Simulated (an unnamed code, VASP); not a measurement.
Two plane-wave programs on NaNb16

```
Nb Na
1.0
     6.60000    0.00000    0.00000
     0.00000    6.60000    0.00000
     0.00000    0.00000    6.60000
Nb Na
16 1
Direct
  0.99890 0.00008 0.99272
  0.49768 0.00015 0.00817
  0.01717 0.49992 0.01103
  0.01579 0.00016 0.49077
  0.24126 0.26412 0.23456
  0.51026 0.50005 0.00740
  0.42738 0.00030 0.42123
  0.75382 0.24977 0.25721
  0.01345 0.50006 0.50410
  0.24128 0.73627 0.23458
  0.26338 0.24979 0.74717
  0.50835 0.50013 0.50202
  0.75394 0.75031 0.25724
  0.78501 0.29491 0.77987
  0.26342 0.75030 0.74729
  0.78550 0.70442 0.78037
  0.66057 0.99917 0.65138
```

Alike in both runs: functional PBE; k mesh 2 × 2 × 2; occupations fermi-dirac, width 0.1 eV; no spin polarisation.

The unnamed code relaxed the structure, and its values are those at the end. VASP's run is a single point on that final structure, the one shown.

```csv
,VASP,unnamed code
version,VASP 6.6.1,unnamed code
potentials or method,"VASP PAW PBE potentials, release 64 (Nb_sv, Na_pv)","scalar-relativistic, plane waves, PAW"
plane-wave cutoff (eV),520,420
valence electrons in the cell,215,217
```

The unnamed code gave:

```
rms of the force components (eV/Å) : 0.008
```

Estimate VASP's values.

rms of the force components (eV/Å): 0.014.

VASP's potentials hold 215 valence electrons a cell and the unnamed code's 217, so a difference there can come from the potentials and not from the codes.

The k mesh is coarse, so the values compare programs but aren't converged.

Time and hardware:

|  | unnamed code | VASP |
| --- | --- | --- |
| wall time | 59 s | not given |
| run on | 2 threads | 1 core |
| processor | Arm Neoverse V2 | Intel Xeon Platinum 8259CL (Skylake/Cascade Lake) |
| launch command | `dft run input.yaml --threads 2 --pin off --max-ram 5120MiB --backend cpu --events-out ev --progress --plain --runs-dir out` | `mpirun -np 1 vasp_std > vasp.out` |

Each run was timed once on a shared host, so it is rough. The unnamed code's time covers its whole relaxation, of 10 steps. The unnamed code was a development build. These times show the scale of the cost.
